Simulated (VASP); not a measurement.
NiN2:

```
Ni N
1.0
     3.28230    0.00000    0.00000
     0.00000    3.28230    0.00000
     0.00000    0.00000    4.72525
Ni N
2 4
Direct
  0.00000 0.00000 0.00000
  0.50000 0.50000 0.50000
  0.00000 0.50000 0.20300
  0.00000 0.50000 0.70300
  0.50000 0.00000 0.29700
  0.50000 0.00000 0.79700
```

| Item | Value |
| --- | --- |
| Program | VASP 6.6.1 |
| Task | relaxation of cell and atoms |
| Functional | PBE |
| Potentials or basis | VASP PAW PBE potentials, release 64 (Ni, N) |
| Cutoff | 600 eV |
| k mesh | 6 × 6 × 4 |
| Occupations | gaussian, width 0.1 eV |
| Spin | no spin polarisation |

At the start: pressure 5.0 GPa; volume 8.48 Å³/atom.

Question: Where does the relaxation end?

Answer: Over 5 steps the energy falls by 108.8 meV/atom and the volume is 8.44 Å³/atom (-0.6 %); space group P4_2/nmc (No. 137, to 0.1 Å) before, I4/mmm (No. 139, to 0.1 Å).

The path:
| step | energy change (eV) | largest force (eV/Å) | pressure (GPa) | volume (Å³) |
| --- | --- | --- | --- | --- |
| 1 | 0.0000 | 1.1239 | 5.04 | 50.91 |
| 2 | -0.2551 | 0.8086 | -6.76 | 52.88 |
| 3 | -0.2976 | 0.6112 | -12.33 | 54.09 |
| 4 | -0.4620 | 0.4713 | -9.76 | 53.10 |
| 5 | -0.6531 | 0.0067 | -0.18 | 50.61 |

Final structure:
```
Ni N
1.0
     3.40574    0.00000    0.00000
     0.00000    3.40574    0.00000
     0.00000    0.00000    4.36338
Ni N
2 4
Cartesian
  0.0000 0.0000 0.0000
  1.7029 1.7029 2.1817
  0.0000 1.7029 1.0896
  0.0000 1.7029 3.2713
  1.7029 0.0000 1.0921
  1.7029 0.0000 3.2738
```

Caveat: the run has no spin polarisation.

The PBE cell relaxation behind this (6 atoms in its input) took 2.9 min of wall time on one MPI rank of Intel Xeon 6975P-C (Granite Rapids). The command was `mpirun -np 1 vasp_std > vasp.out`. The host was shared with other jobs.
